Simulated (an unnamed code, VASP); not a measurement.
## Two plane-wave programs on BN

```
CELL_PARAMETERS angstrom
2.42886 0.00000 0.00000
-1.21443 2.10345 0.00000
0.00000 0.00000 6.65337
ATOMIC_POSITIONS crystal
B 0.33333 0.66667 0.25000
B 0.66667 0.33333 0.75000
N 0.33333 0.66667 0.75000
N 0.66667 0.33333 0.25000
```

Alike in both runs: task single point; functional LDA; k mesh 12 × 12 × 4; occupations gaussian, width 0.05 eV; no spin polarisation.

|  | VASP | unnamed code |
| --- | --- | --- |
| version | VASP 6.6.1 | unnamed code |
| potentials or method | VASP PAW LDA potentials, release 64 (B, N), cutoff 520 eV | scalar-relativistic, plane waves, PAW |
| valence electrons in the cell | 16 | 16 |

|  | VASP | unnamed code | unnamed code less VASP |
| --- | --- | --- | --- |
| gap on the k mesh at the Fermi level (eV) | 4.21 | 4.22 | +0.013 |
| least direct gap on the mesh (eV) | 4.72 | 4.72 | +0.006 |
| pressure (GPa) | 20.4 | 19.7 | -0.63 |
| traceless stress, the component that is largest in VASP (GPa) | -21.10 | -20.27 | +0.824 |

LDA's correlation is that of Perdew and Zunger in VASP and of Perdew and Wang (1992) in the unnamed code.

Time and hardware:

|  | VASP | unnamed code |
| --- | --- | --- |
| wall time | not given | 1.7 s |
| run on | 1 core | 1 thread |
| processor | Intel Xeon Platinum 8375C (Ice Lake) | Intel Xeon 6975P-C (Granite Rapids) |
| launch command | `mpirun -np 1 vasp_std > vasp.out` | `dft run input.yaml --threads 1 --pin off --max-ram 2048MiB --backend cpu --events-out ev --progress --plain --runs-dir out` |

Each run was timed once on a shared host, so it is rough. A time includes anything else that the run computed. The unnamed code was a development build. These times show the scale of the cost.
